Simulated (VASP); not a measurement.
# MnGa3 (Fm-3m) in VASP: notebook, part 2 of 2

VASP 6.6.1. Earlier steps stand in the parts before.

**4. Single point, PBEsol, collinear spin, zero start**

Input file INCAR:

```
PREC = Accurate
ENCUT = 520
EDIFF = 1E-6
ISMEAR = 0
SIGMA = 0.1
LREAL = False
LASPH = True
NELM = 150
ALGO = Fast
ISIF = 2
LWAVE = False
LCHARG = True
ISPIN = 2
MAGMOM = 0 0 0 0
LORBIT = 11
NUPDOWN = 0.0
LMAXMIX = 4
GGA = PS
LELF = True
LVHAR = True
NBANDS = 38
```

Input file KPOINTS:

```
regular mesh
0
Gamma
  12 12 12
```

Input file POSCAR:

```
MnGa3
1.0
    0.0000000000      3.1769426435      3.1769426435
    3.1769426435      0.0000000000      3.1769426435
    3.1769426435      3.1769426435      0.0000000000
Ga Mn
3 1
Direct
    0.2500000000      0.2500000000      0.2500000000
    0.7500000000      0.7500000000      0.7500000000
    0.5000000000      0.5000000000      0.5000000000
    0.0000000000      0.0000000000      0.0000000000
```

Potentials or basis: VASP PAW PBE potentials, release 64 (Ga_d, Mn_pv).

Started as:

```
> cat potpaw_PBE.64/Ga_d/POTCAR potpaw_PBE.64/Mn_pv/POTCAR > POTCAR
> mpirun -np 1 vasp_std > vasp.out
```

OUTCAR:

```text
PREC = Accurate
   ENCUT = 520
   EDIFF = 1E-6
   ISMEAR = 0
   LREAL = False
   LASPH = True
   NELM = 150
   ISIF = 2
   ISPIN = 2
   LORBIT = 11
   NUPDOWN = 0.0
   GGA = PS

 ion  position               nearest neighbor table
   1  0.250  0.250  0.250-   4 2.75   3 2.75   4 2.75   3 2.75   4 2.75   4 2.75   3 2.75   3 2.75

   2  0.750  0.750  0.750-   3 2.75   4 2.75   3 2.75   3 2.75   4 2.75   3 2.75   4 2.75   4 2.75

   3  0.500  0.500  0.500-   1 2.75   2 2.75   1 2.75   1 2.75   2 2.75   1 2.75   2 2.75   2 2.75

   4  0.000  0.000  0.000-   2 2.75   1 2.75   2 2.75   1 2.75   2 2.75   2 2.75   1 2.75   1 2.75

  LATTYP: Found a face centered cubic cell.
 ALAT       =     6.3538852870

  Lattice vectors:

 A1 = (   0.0000000000,   3.1769426435,   3.1769426435)
 A2 = (   3.1769426435,   0.0000000000,   3.1769426435)
 A3 = (   3.1769426435,   3.1769426435,   0.0000000000)

[... 2176 lines left out ...]

 [... further k-points ...]

------------------------ aborting loop because EDIFF is reached ----------------------------------------

  FORCE on cell =-STRESS in cart. coord.  units (eV):
  Direction    XX          YY          ZZ          XY          YZ          ZX
  --------------------------------------------------------------------------------------
  -------------------------------------------------------------------------------------
  Total       -3.9165302     -3.9165302     -3.9165302      0.0000000     -0.0000000     -0.0000000
  in kB      -97.8484497    -97.8484497    -97.8484497      0.0000000     -0.0000000     -0.0000000
  external PRESSURE =     -97.8484497 kB  Pullay stress =       0.0000000 kB

 VOLUME and BASIS-vectors are now :
 -----------------------------------------------------------------------------
  energy-cutoff  :      520.00
  volume of cell :       64.13
      direct lattice vectors                 reciprocal lattice vectors
     0.000000000  3.176942643  3.176942643    -0.157384019  0.157384019  0.157384019
     3.176942643  0.000000000  3.176942643     0.157384019 -0.157384019  0.157384019
     3.176942643  3.176942643  0.000000000     0.157384019  0.157384019 -0.157384019

 POSITION                                       TOTAL-FORCE (eV/Angst)
 -----------------------------------------------------------------------------------
      1.58847      1.58847      1.58847        -0.000000     -0.000000     -0.000000
      4.76541      4.76541      4.76541         0.000000      0.000000      0.000000
      3.17694      3.17694      3.17694        -0.000000     -0.000000      0.000000
      0.00000      0.00000      0.00000        -0.000000     -0.000000      0.000000
 -----------------------------------------------------------------------------------
    total drift:                                0.000000      0.000000      0.000000

  FREE ENERGIE OF THE ION-ELECTRON SYSTEM (eV)
  ---------------------------------------------------
  free  energy   TOTEN  =       -18.0155422453 eV

  energy  without entropy=      -17.9918139214  energy(sigma->0) =      -18.00367808

 total charge

# of ion       s       p       d       tot
------------------------------------------
    1        0.943   0.670   9.983  11.596
    2        0.943   0.670   9.983  11.596
    3        0.948   0.639   9.988  11.575
    4        0.287   6.136   5.191  11.614
--------------------------------------------------
tot          3.120   8.116  35.146  46.382

 magnetization (x)

# of ion       s       p       d       tot
------------------------------------------
    1       -0.000  -0.000  -0.000  -0.000
    2       -0.000  -0.000  -0.000  -0.000
    3       -0.000  -0.000  -0.000  -0.000
    4       -0.000   0.000   0.000   0.000
--------------------------------------------------
tot         -0.000  -0.000   0.000   0.000
```

OSZICAR:

```text
N       E                     dE             d eps       ncg     rms          rms(c)
DAV:   1     0.431043193869E+03    0.43104E+03   -0.25011E+04 12628   0.255E+03
DAV:   2     0.354916086782E+02   -0.39555E+03   -0.37801E+03 10964   0.551E+02
DAV:   3    -0.183526371062E+02   -0.53844E+02   -0.52601E+02 12018   0.160E+02
DAV:   4    -0.201239630405E+02   -0.17713E+01   -0.17649E+01 12984   0.321E+01
DAV:   5    -0.201615215467E+02   -0.37559E-01   -0.37550E-01 13780   0.444E+00    0.159E+01
RMM:   6    -0.387413119972E+02   -0.18580E+02   -0.48041E+01 13135   0.325E+01    0.446E+01
RMM:   7    -0.181633699612E+02    0.20578E+02   -0.10564E+01 15165   0.152E+01    0.342E+00
RMM:   8    -0.180420267706E+02    0.12134E+00   -0.51257E-01 14813   0.378E+00    0.144E+00
RMM:   9    -0.180183662400E+02    0.23661E-01   -0.12368E-01 15003   0.161E+00    0.601E-01
RMM:  10    -0.180154978672E+02    0.28684E-02   -0.13914E-02 15534   0.745E-01    0.192E-01
RMM:  11    -0.180157318765E+02   -0.23401E-03   -0.38849E-03 15776   0.359E-01    0.154E-01
RMM:  12    -0.180155828871E+02    0.14899E-03   -0.54559E-04 18067   0.158E-01    0.705E-02
RMM:  13    -0.180155410149E+02    0.41872E-04   -0.96492E-05 17138   0.606E-02    0.149E-02
RMM:  14    -0.180155416664E+02   -0.65158E-06   -0.15055E-05 14643   0.259E-02    0.304E-03
RMM:  15    -0.180155422453E+02   -0.57889E-06   -0.34527E-06 10789   0.132E-02
   1 F= -.18015542E+02 E0= -.18003678E+02  d E =-.237283E-01  mag=     0.0000
```

It took 10 min on 1 thread of Oxide Virtual Turin-like, shared host; peak memory 0.38 GiB.

What came out:

* Free energy: -18.0155 eV
* Pressure: -9.8 GPa
* Net moment: 0.00 μB per cell
* Valence electrons inside the program's atomic spheres: Ga 11.60, 11.57 (each value once); Mn 11.61

Caveat: the cell stands under tension; the PAW data sets were made with another functional, which shifts forces and pressure a little; the total moment is fixed, so each spin has its own Fermi level.

**5. The runs side by side**

| spin | fixed moment (μB) | cell | k mesh | gap on the mesh (eV) | pressure (GPa) | moment (μB) |
| --- | --- | --- | --- | --- | --- | --- |
| off | - | a = 4.493 Å, angles 60.0°, 4 atoms | 12 × 12 × 12 | none | -9.8 | - |
| collinear, ferromagnetic start | - | a = 4.454 Å, angles 60.0°, 4 atoms | 6 × 6 × 6 | none | 0.2 | 3.12 |
| collinear, zero start | 0.0 | a = 4.493 Å, angles 60.0°, 4 atoms | 12 × 12 × 12 | - | -9.8 | 0.00 |

Alike in all rows: task single point; level PBEsol; potentials or basis VASP PAW PBE potentials, release 64 (Ga_d, Mn_pv); cutoff (eV) 520; smearing gaussian 0.1 eV.

Caveats: the PAW data sets were made with another functional, which shifts forces and pressure a little; the cell stands under tension (at least some runs); the total moment is fixed, so each spin has its own Fermi level (at least some runs).

Total energies depend on the potentials used, so only differences within one code and one set of settings carry meaning.
